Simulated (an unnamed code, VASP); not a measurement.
# VO2 in VASP and in the unnamed code

INCAR

```
  ALGO = Normal
  EDIFF = 1E-6
  ENCUT = 600
  GGA = PE
  GGA_COMPAT = False
  ISIF = 2
  ISMEAR = -1
  ISPIN = 2
  LASPH = True
  LCHARG = False
  LMAXMIX = 4
  LORBIT = 11
  LREAL = False
  LWAVE = False
  MAGMOM = 2 2 0 0 0 0
  NBANDS = 38
  NELM = 200
  PREC = Accurate
  SIGMA = 0.05
```

Contents of KPOINTS:

```
k-points
0
Gamma
  6 6 9
```

Contents of POSCAR:

```
VO2
1.0
    4.4151925128      0.0000000000      0.0000000000
    0.0000000000      4.4151925128      0.0000000000
    0.0000000000      0.0000000000      2.9823009287
V O
2 4
Direct
    0.5000000000      0.5000000000      0.5000000000
    0.0000000000      0.0000000000      0.0000000000
    0.2003580000      0.7996420000      0.5000000000
    0.7996420000      0.2003580000      0.5000000000
    0.7003580000      0.7003580000      0.0000000000
    0.2996420000      0.2996420000      0.0000000000
```

input.yaml

```yaml
crystal:
  lattice:
    - [4.4151925128, 0.0, 0.0]
    - [0.0, 4.4151925128, 0.0]
    - [0.0, 0.0, 2.9823009287]
  atoms:
    - { symbol: V, position: [0.5, 0.5, 0.5], spin: 2.0 }
    - { symbol: V, position: [0.0, 0.0, 0.0], spin: 2.0 }
    - { symbol: O, position: [0.200358, 0.799642, 0.5] }
    - { symbol: O, position: [0.799642, 0.200358, 0.5] }
    - { symbol: O, position: [0.700358, 0.700358, 0.0] }
    - { symbol: O, position: [0.299642, 0.299642, 0.0] }
hamiltonian:
  xc: pbe
  pseudopotentials: { kind: paw, partial_waves: polarizable }
magnetization:
  spin_polarized: true
kpoints:
  mp_grid: { grid: [6, 6, 9] }
scf:
  occupations: { method: fermi_dirac, width: 0.05 }
output:
  forces: true
  stress: true
  eigenvalues: true
  write_density: true
  write_potential: true
  elf: true
  volumetric_format: npy
```

Alike in both runs: task single point; functional PBE; k mesh 6 × 6 × 9; occupations fermi-dirac, width 0.05 eV; collinear spin.

|  | VASP | unnamed code |
| --- | --- | --- |
| version | VASP 6.6.1 | unnamed code |
| potentials or method | VASP PAW PBE potentials, release 64 (V_sv, O) | unnamed-code PAW polarizable |
| plane-wave cutoff (eV) | 600 | 420 |
| valence electrons in the cell | 50 | 50 |

|  | VASP | unnamed code | unnamed code less VASP |
| --- | --- | --- | --- |
| gap on the k mesh at the Fermi level (eV) | none | none | - |
| pressure (GPa) | 6.1 | 5.5 | -0.61 |
| traceless stress, the component that is largest in VASP (GPa) | -13.10 | -13.22 | -0.122 |
| rms of the force components (eV/Å) | 0.104 | 0.103 | -0.0011 |
| net moment per atom (μB) | 0.33 | 0.33 | 0.000 |
| size of the moment on the site where the two differ most (μB) | 1.06 | 0.82 | -0.237 |

Site moments also hang on the region over which each program counts them. Atom by atom the forces differ by 0.001 eV/Å (rms over components). A gap of «none» marks a metal or a gap that the smearing closes.

Run times:

|  | VASP | unnamed code |
| --- | --- | --- |
| wall time | not given | 9.1 s |
| run on | 1 core | 2 threads |
| processor | AMD EPYC 9R45 (Zen 5) | Intel Xeon Platinum 8259CL (Skylake/Cascade Lake) |
| launch command | `mpirun -np 1 vasp_std > vasp.out` | `dft run input.yaml --threads 2 --pin off --max-ram 5120MiB --backend cpu --events-out ev --progress --plain --runs-dir out` |

Each time is that of a single run on a shared host, so it is rough. A run may also have computed things that aren't shown. The unnamed code was a development build. These times show the scale of the cost.
